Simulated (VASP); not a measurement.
A run of VASP 6.6.1 is set up as follows.

Contents of INCAR:

```
SYSTEM = Ti8CO16
PREC = Accurate
ENCUT = 520
EDIFF = 1E-6
ISMEAR = -1
SIGMA = 0.01
LREAL = .FALSE.
LASPH = .TRUE.
NELM = 120
ALGO = Normal
ISIF = 2
LWAVE = .FALSE.
LCHARG = .TRUE.
LELF = .TRUE.
LVHAR = .TRUE.
NBANDS = 116
GGA_COMPAT = .FALSE.
```

Contents of KPOINTS:

```
Automatic mesh
0
Gamma
  1 1 1
  0.25 0.25 0.25
```

File POSCAR:

```
Ti8CO16
1.0
    4.6435389800      4.6435389800      0.0000000000
   -4.6435389800      4.6435389800      0.0000000000
    0.0000000000      0.0000000000      5.9273749100
Ti O C
8 16 1
Direct
   -0.0222800000      0.4711491400     -0.0078740100
    0.5238419600      0.0291846700      0.0070597700
    0.0132880600     -0.0419936600      0.2638973100
    0.4841410400      0.5408365800      0.2426601000
   -0.0264127300      0.4696597400      0.4994963800
    0.5197106700      0.0276935900      0.5144297000
    0.0239659500     -0.0040267000      0.7603334200
    0.4734649200      0.5028699400      0.7462227000
    0.1826437900      0.4833448900      0.2582968000
    0.6995400100     -0.0082107000      0.2539563500
   -0.0015229800      0.1842915900      0.0135791000
    0.5125705700      0.7031678200     -0.0250201400
    0.0030504600      0.7902611200     -0.0064800500
    0.4952103000      0.3137882900      0.0017789500
    0.3147858500      0.0154964300      0.2482613400
    0.7978895900      0.5070503100      0.2526017400
    0.1845709300      0.4903754100      0.7560871100
    0.7015733100      0.0147602400      0.7543310300
    0.0022205200      0.1850528700      0.5047798500
    0.4943816500      0.7085784000      0.5130381700
   -0.0151398100      0.7956718800      0.5315783200
    0.4989527800      0.3145485300      0.4929781600
    0.3128601500      0.0084646200      0.7504721500
    0.7958570200      0.4840801000      0.7522266700
    0.2487135800      0.7494215600      0.2532779400
```

Potentials or basis: VASP PAW LDA potentials, release 64 (Ti_sv, O, C).

Launch:

```bash
$ cat potpaw_LDA.64/Ti_sv/POTCAR potpaw_LDA.64/O/POTCAR potpaw_LDA.64/C/POTCAR > POTCAR
$ mpirun -np 1 vasp_std > vasp.out
```

Q: Estimate the band gap on the k mesh.

A: 1.43 eV.

Q: What does it give for the largest force?

A: 0.286 eV/Å.

Q: What does it give for the pressure?

A: -6.4 GPa.

Stress tensor (GPa, compression positive):
```
-10.30   2.00  -0.95
  2.00  -4.47  -0.43
 -0.95  -0.43  -4.53
```

Timing: the LDA single point behind this (25 atoms in its input) took 6.7 min (wall time) on one MPI rank of Intel Xeon 8481C. The host was shared with other jobs.
